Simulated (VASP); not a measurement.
H4BrN, 6 atoms in the cell. The typed cell holds 6 atoms: a = 3.994 Å, b = 3.994 Å, c = 3.994 Å, α = 90.00°, β = 90.00°, γ = 90.00°. 

| Item | Value |
| --- | --- |
| Program | VASP 6.6.1 |
| Task | single point |
| Functional | PBEsol |
| Potentials or basis | VASP PAW PBE potentials, release 64 (H, Br, N) |
| Cutoff | 520 eV |
| k mesh | 2 × 2 × 2 |
| Occupations | methfessel-paxton, width 0.1 eV |
| Spin | no spin polarisation |
| Dipole correction | no |
| Further INCAR settings | ALGO = Normal; EDIFF = 1e-06; NBANDS = 17 |

Potentials or basis: VASP PAW PBE potentials, release 64 (H, Br, N).

Run with:

```bash
$ cat potpaw_PBE.64/H/POTCAR potpaw_PBE.64/Br/POTCAR potpaw_PBE.64/N/POTCAR > POTCAR
$ mpirun -np 1 vasp_std > vasp.out
```

Hardware: 1 thread of Intel(R) Xeon(R) Platinum 8259CL CPU @ 2.50GHz (Skylake/Cascade Lake) (shared host).

Question: Estimate the wall time of this run.

Answer: Wall time 17 s on 1 thread of Intel(R) Xeon(R) Platinum 8259CL CPU @ 2.50GHz (Skylake/Cascade Lake) (shared host), peak memory 0.16 GiB. Counts: scf iterations 13, k points 8.
